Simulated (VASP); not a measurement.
A run of VASP 6.6.1:

File INCAR:

```
SYSTEM = PmS
  ALGO = Normal
  EDIFF = 1E-6
  ENCUT = 600
  GGA = PE
  GGA_COMPAT = .False.
  ISIF = 2
  ISMEAR = -1
  ISPIN = 2
  LASPH = .True.
  LCHARG = .False.
  LMAXMIX = 6
  LORBIT = 11
  LREAL = .False.
  LWAVE = .False.
  MAGMOM = 5.5 0
  NBANDS = 22
  NELM = 200
  PREC = Accurate
  SIGMA = 0.05
```

The input KPOINTS:

```
k-points
0
Gamma
  8 8 8
  0 0 0
```

The input POSCAR:

```
PmS
1.0
    3.3794332000      0.0000000000      0.0000000000
    0.0000000000      3.3794332000      0.0000000000
    0.0000000000      0.0000000000      3.3794332000
Pm S
1 1
Direct
    0.0000000000      0.0000000000      0.0000000000
    0.5000000000      0.5000000000      0.5000000000
```

Potentials or basis: VASP PAW PBE potentials, release 64 (Pm, S).

The run is started by

```bash
$ cat potpaw_PBE.64/Pm/POTCAR potpaw_PBE.64/S/POTCAR > POTCAR
$ mpirun -np 1 vasp_std > vasp.out
```

Hardware: 1 thread of Intel Xeon 8481C, with other jobs on the host.

Question: How long does it take, and how much memory?

Answer: Wall time 100 s on 1 thread of Intel Xeon 8481C (shared host), peak memory 0.22 GiB. Counts: scf iterations 18, k points 35.
